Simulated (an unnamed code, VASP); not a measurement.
P in VASP and in the unnamed code

```xyz
1
Lattice="2.4223 0.0000 0.0000 0.0000 2.4223 0.0000 0.0000 0.0000 2.4223" Properties=species:S:1:pos:R:3 pbc="T T T"
P     0.0000    0.0000    0.0000
```

Alike in both runs: functional PBEsol; k mesh 8 × 8 × 8; occupations gaussian, width 0.1 eV; no spin polarisation.

The unnamed code relaxed the structure, and its values are those at the end. VASP's run is a single point on that final structure, the one shown.

|  | VASP | unnamed code |
| --- | --- | --- |
| version | VASP 6.6.1 | unnamed code |
| potentials or method | VASP PAW PBE potentials, release 64 (P), cutoff 500 eV | scalar-relativistic, plane waves, PAW |
| valence electrons in the cell | 5 | 5 |

|  | VASP | unnamed code | unnamed code less VASP |
| --- | --- | --- | --- |
| gap on the k mesh at the Fermi level (eV) | none | none | - |
| pressure (GPa) | -0.2 | -0.3 | -0.10 |

VASP's potentials were made for PBE, not for PBEsol. A gap of «none» marks a metal or a gap that the smearing closes. The functional is the same, so the differences come from potentials, cutoffs and numerics.
